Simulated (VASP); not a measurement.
# MnS (Fm-3m) in VASP: notebook, part 2 of 2

VASP 6.6.1. The steps go on from the part before.

## (3) Relaxation of cell and atoms, PBE+U, collinear spin, ferromagnetic start

Contents of INCAR:

```
PREC = Accurate
ENCUT = 680
EDIFF = 1E-7
ISMEAR = -1
SIGMA = 0.05
LREAL = F
LASPH = T
NELM = 200
ALGO = Normal
ISIF = 3
LWAVE = F
LCHARG = F
ISPIN = 2
MAGMOM = 4 0
LORBIT = 11
LMAXMIX = 4
LDAU = T
LDAUTYPE = 2
LDAUL = 2 -1
LDAUU = 4.5 0
LDAUJ = 0 0
LDAUPRINT = 1
GGA = PE
IBRION = 2
NSW = 60
EDIFFG = -0.01
GGA_COMPAT = F
NELMIN = 4
```

Contents of KPOINTS:

```
Automatic mesh
0
Gamma
  9 9 9
```

Contents of POSCAR:

```
MnS
1.0
    0.0000000000      2.6045000000      2.6045000000
    2.6045000000      0.0000000000      2.6045000000
    2.6045000000      2.6045000000      0.0000000000
Mn S
1 1
Direct
    0.0000000000      0.0000000000      0.0000000000
    0.5000000000      0.5000000000      0.5000000000
```

Potentials or basis: VASP PAW PBE potentials, release 64 (Mn_sv, S).

Command:

```console
cat potpaw_PBE.64/Mn_sv/POTCAR potpaw_PBE.64/S/POTCAR > POTCAR
mpirun -np 1 vasp_std > vasp.out
```

OUTCAR:

```text
PREC = Accurate
   ENCUT = 680
   EDIFF = 1E-7
   ISMEAR = -1
   LREAL = F
   LASPH = T
   NELM = 200
   ISIF = 3
   ISPIN = 2
   LORBIT = 11
   GGA = PE
   IBRION = 2
   NSW = 60
   EDIFFG = -0.01
   NELMIN = 4

 ion  position               nearest neighbor table
   1  0.000  0.000  0.000-   2 2.60   2 2.60   2 2.60   2 2.60   2 2.60   2 2.60
   2  0.500  0.500  0.500-   1 2.60   1 2.60   1 2.60   1 2.60   1 2.60   1 2.60

  LATTYP: Found a face centered cubic cell.
 ALAT       =     5.2090000000

  Lattice vectors:

 A1 = (   0.0000000000,   2.6045000000,   2.6045000000)
 A2 = (   2.6045000000,   0.0000000000,   2.6045000000)
 A3 = (   2.6045000000,   2.6045000000,   0.0000000000)

Analysis of symmetry for initial positions (statically):
=====================================================================
 Subroutine PRICEL returns:
 Original cell was already a primitive cell.

 Routine SETGRP: Setting up the symmetry group for a
 face centered cubic supercell.

 Subroutine GETGRP returns: Found 48 space group operations
 (whereof 48 operations were pure point group operations)
 out of a pool of 48 trial point group operations.

The static configuration has the point symmetry O_h .

Analysis of symmetry for dynamics (positions and initial velocities):
=====================================================================
 Subroutine PRICEL returns:
 Original cell was already a primitive cell.

 Routine SETGRP: Setting up the symmetry group for a
 face centered cubic supercell.

 Subroutine GETGRP returns: Found 48 space group operations
 (whereof 48 operations were pure point group operations)
 out of a pool of 48 trial point group operations.

The dynamic configuration has the point symmetry O_h .

Analysis of structural, dynamic, and magnetic symmetry:
=====================================================================
 Subroutine PRICEL returns:
 Original cell was already a primitive cell.

 Routine SETGRP: Setting up the symmetry group for a
 face centered cubic supercell.

 Subroutine GETGRP returns: Found 48 space group operations
 (whereof 48 operations were pure point group operations)
 out of a pool of 48 trial point group operations.

The overall configuration has the point symmetry O_h .

 Subroutine INISYM returns: Found 48 space group operations
 (whereof 48 operations are pure point group operations),
 and found     1 'primitive' translations

----------------------------------------------------------------------------------------

                                     Primitive cell

  volume of cell :      35.3348

  direct lattice vectors                    reciprocal lattice vectors
[... 111 lines left out ...]
   LORBIT       =     11    0 simple, 1 ext, 2 COOP (PROOUT), +10 PAW based schemes
 LDA+U is selected, type is set to LDAUTYPE =  2
   angular momentum for each species LDAUL =     2   -1
   U (eV)           for each species LDAUU =   4.5  0.0
   J (eV)           for each species LDAUJ =   0.0  0.0
   GGA     = PE    functional components
   LHFCALC =     F    Hartree Fock is set to
   AEXX    =    0.0000 exact exchange contribution
   IVDW    =     0    specifies the selected vdW correction
   LEPSILON=     F    determine dielectric tensor
   LRPA    =     F    only Hartree local field effects (RPA)
 conjugate gradient relaxation of ions
 spin polarized calculation
  energy-cutoff  :      680.00
  volume of cell :       35.33
 maximum number of plane-waves:      1434
   NGX = 15   NGY = 15   NGZ = 15

--------------------------------------- Ionic step        1  -------------------------------------------

 number of electron      20.9999996 magnetization       4.9999348

 Free energy of the ion-electron system (eV)
  ---------------------------------------------------
  ext. energy  EPLUGINS =         0.00000000
  ---------------------------------------------------
  free energy    TOTEN  =       -12.64975046 eV

  energy without entropy =      -12.64972717  energy(sigma->0) =      -12.64973882

------------------------ aborting loop because EDIFF is reached ----------------------------------------

  FORCE on cell =-STRESS in cart. coord.  units (eV):
  Direction    XX          YY          ZZ          XY          YZ          ZX
  --------------------------------------------------------------------------------------
  -------------------------------------------------------------------------------------
  Total        0.8984768      0.8984768      0.8984768      0.0000000      0.0000000      0.0000000
  in kB       40.7393735     40.7393735     40.7393735      0.0000000      0.0000000      0.0000000
  external PRESSURE =      40.7393735 kB  Pullay stress =       0.0000000 kB
[... 53 lines left out ...]
  FREE ENERGIE OF THE ION-ELECTRON SYSTEM (eV)
  ---------------------------------------------------
  free  energy   TOTEN  =       -12.6662762694 eV

  energy  without entropy=      -12.6662756102  energy(sigma->0) =      -12.66627594

atom =   1  type =  1  l = 2

 onsite density matrix

spin component  1

  0.9109  0.0000 -0.0000 -0.0000 -0.0000
  0.0000  0.9109 -0.0000 -0.0000  0.0000
 -0.0000 -0.0000  0.9279 -0.0000  0.0000
 -0.0000 -0.0000 -0.0000  0.9109  0.0000
 -0.0000  0.0000  0.0000  0.0000  0.9279

spin component  2

  0.0099 -0.0000  0.0000 -0.0000  0.0000
 -0.0000  0.0099  0.0000 -0.0000  0.0000
  0.0000  0.0000  0.0518  0.0000  0.0000
 -0.0000 -0.0000  0.0000  0.0099 -0.0000
  0.0000  0.0000  0.0000 -0.0000  0.0518

 occupancies and eigenvectors

  o =  0.0099  v =  0.0000  0.0000  0.0000  0.0000  0.0000  0.0087  0.0137 -0.0000  0.9999  0.0000      0.0000  0.0000  0.0000  0.0000  0.0000  0.0000  0.0000  0.0000  0.0000  0.0000
  o =  0.0099  v =  0.0000  0.0000  0.0000  0.0000  0.0000  1.0000  0.0035 -0.0000 -0.0087 -0.0000      0.0000  0.0000  0.0000  0.0000  0.0000  0.0000  0.0000  0.0000  0.0000  0.0000
  o =  0.0099  v =  0.0000  0.0000  0.0000  0.0000  0.0000 -0.0036  0.9999 -0.0000 -0.0137 -0.0000      0.0000  0.0000  0.0000  0.0000  0.0000  0.0000  0.0000  0.0000  0.0000  0.0000
  o =  0.0518  v =  0.0000  0.0000  0.0000  0.0000  0.0000 -0.0000  0.0000  0.0007  0.0000 -1.0000      0.0000  0.0000  0.0000  0.0000  0.0000  0.0000  0.0000  0.0000  0.0000  0.0000
  o =  0.0518  v =  0.0000  0.0000  0.0000  0.0000  0.0000  0.0000 -0.0000  1.0000  0.0000  0.0007      0.0000  0.0000  0.0000  0.0000  0.0000  0.0000  0.0000  0.0000  0.0000  0.0000
  o =  0.9109  v =  0.0000 -0.9960 -0.0000  0.0898  0.0000  0.0000  0.0000  0.0000  0.0000  0.0000      0.0000  0.0000  0.0000  0.0000  0.0000  0.0000  0.0000  0.0000  0.0000  0.0000
  o =  0.9109  v =  0.0000  0.0898  0.0000  0.9960 -0.0000  0.0000  0.0000  0.0000  0.0000  0.0000      0.0000  0.0000  0.0000  0.0000  0.0000  0.0000  0.0000  0.0000  0.0000  0.0000
  o =  0.9109  v =  1.0000  0.0000  0.0000  0.0000  0.0000  0.0000  0.0000  0.0000  0.0000  0.0000      0.0000  0.0000  0.0000  0.0000  0.0000  0.0000  0.0000  0.0000  0.0000  0.0000
  o =  0.9279  v =  0.0000  0.0000 -1.0000  0.0000  0.0100  0.0000  0.0000  0.0000  0.0000  0.0000      0.0000  0.0000  0.0000  0.0000  0.0000  0.0000  0.0000  0.0000  0.0000  0.0000
  o =  0.9279  v =  0.0000  0.0000  0.0100  0.0000  1.0000  0.0000  0.0000  0.0000  0.0000  0.0000      0.0000  0.0000  0.0000  0.0000  0.0000  0.0000  0.0000  0.0000  0.0000  0.0000

--------------------------------------- Ionic step        3  -------------------------------------------

 number of electron      20.9999991 magnetization       4.9999962

 Free energy of the ion-electron system (eV)
  ---------------------------------------------------
  ext. energy  EPLUGINS =         0.00000000
  ---------------------------------------------------
  free energy    TOTEN  =       -12.66971579 eV

  energy without entropy =      -12.66971395  energy(sigma->0) =      -12.66971487

 E-fermi :   7.3235     XC(G=0): -10.4066

 val. band max:        6.7986177231   @ k =  -0.3333   0.1111   0.0000
 cond. band min:       7.7477302444   @ k =   0.4444   0.4444   0.0000
 fundamental gap:      0.9491125213
 Fermi energy:         7.3235180404

 spin component 1

 k-point     1 :       0.0000    0.0000    0.0000
  band No.  band energies     occupation
      1     -74.9755      1.00000
      2     -43.7211      1.00000
      3     -43.7211      1.00000
      4     -43.7211      1.00000
      5      -6.9069      1.00000
      6       2.0744      1.00000
[... 936 lines left out ...]
  FREE ENERGIE OF THE ION-ELECTRON SYSTEM (eV)
  ---------------------------------------------------
  free  energy   TOTEN  =       -12.6697157859 eV

  energy  without entropy=      -12.6697139526  energy(sigma->0) =      -12.66971487

 reached required accuracy - stopping structural energy minimisation

 total charge

# of ion       s       p       d       tot
------------------------------------------
    1        2.122   6.005   4.700  12.827
    2        1.321   2.447   0.000   3.768
--------------------------------------------------
tot          3.443   8.452   4.700  16.595

 magnetization (x)

# of ion       s       p       d       tot
------------------------------------------
    1        0.033   0.019   4.436   4.488
    2        0.020   0.058   0.000   0.078
--------------------------------------------------
tot          0.053   0.077   4.436   4.566
```

OSZICAR:

```text
N       E                     dE             d eps       ncg     rms          rms(c)
DAV:   1     0.264151210953E+03    0.26415E+03   -0.12535E+04  2424   0.181E+03
DAV:   2     0.963752272536E+01   -0.25451E+03   -0.24467E+03  2272   0.525E+02
[... 37 lines left out ...]
DAV:   7    -0.126696777980E+02   -0.14129E-03   -0.16454E-04  4280   0.117E-01    0.494E-02
DAV:   8    -0.126697045920E+02   -0.26794E-04   -0.21340E-05  3880   0.525E-02    0.235E-02
DAV:   9    -0.126697137072E+02   -0.91152E-05   -0.82579E-06  4040   0.288E-02    0.975E-03
DAV:  10    -0.126697153778E+02   -0.16705E-05   -0.12561E-06  4104   0.988E-03    0.379E-03
DAV:  11    -0.126697158339E+02   -0.45617E-06   -0.19113E-07  2776   0.378E-03    0.131E-03
DAV:  12    -0.126697157859E+02    0.48020E-07   -0.29186E-08  1728   0.222E-03
   3 F= -.12669716E+02 E0= -.12669715E+02  d E =-.199653E-01  mag=     5.0000
```

Wall time 68 s (1 thread of Intel Xeon Platinum 8559C (Emerald Rapids), shared host); peak memory 0.23 GiB.

Results:

* Free energy: -12.6697 eV
* Relaxed volume: 18.48 Å³/atom
* Relaxed cell: a = 3.739 Å, b = 3.739 Å, c = 3.739 Å, α = 60.00°, β = 60.00°, γ = 60.00°
* Space group after relaxing (to 0.1 Å): Fm-3m (No. 225)
* Energy gained by relaxing: 10.0 meV/atom
* Ionic steps: 3
* Pressure after relaxing: 0.0 GPa
* Band gap on the k mesh: 0.95 eV (least direct gap 2.87 eV)
* Net moment: 5.00 μB per cell
* Site moments: Mn +4.49; S +0.08 μB
* Valence electrons inside the program's atomic spheres: Mn 12.83; S 3.77

The path:
```tsv
step	energy change (eV)	largest force (eV/Å)	pressure (GPa)	volume (Å³)
1	0.0000	0.0000	4.07	35.33
2	-0.0165	0.0000	-1.52	37.68
3	-0.0200	0.0000	0.01	36.96
```

Final structure:
```yaml
crystal:
  lattice:
    - [0.00000, 2.64395, 2.64395]
    - [2.64395, 0.00000, 2.64395]
    - [2.64395, 2.64395, 0.00000]
  atoms:
    - { symbol: Mn, position: [0.00000, 0.00000, 0.00000] }
    - { symbol: S, position: [0.50000, 0.50000, 0.50000] }
```

Levels at points of the mesh, in eV from the valence-band top:
Spin up:
| k point | band 11 | band 12 | band 13 | band 14 | band 15 | band 16 |
| --- | --- | --- | --- | --- | --- | --- |
| (0.00, 0.00, 0.00) | -1.23 | -1.23 | -1.23 | 1.87 | 8.65 | 8.65 |
Spin down:
| k point | band 6 | band 7 | band 8 | band 9 | band 10 | band 11 |
| --- | --- | --- | --- | --- | --- | --- |
| (0.00, 0.00, 0.00) | -1.07 | -1.07 | -1.07 | 2.40 | 2.40 | 2.40 |

Eigenvalues of the final occupation matrices:
| site | spin | trace | eigenvalues |
| --- | --- | --- | --- |
| site 1 d | 1 | 4.59 | 0.91 0.91 0.91 0.93 0.93 |
| site 1 d | 2 | 0.13 | 0.01 0.01 0.01 0.05 0.05 |

Caveat: an odd mesh through Γ misses points on the zone boundary, where band edges can lie; a cell with one magnetic atom can't hold antiferromagnetic order, which such compounds often take.
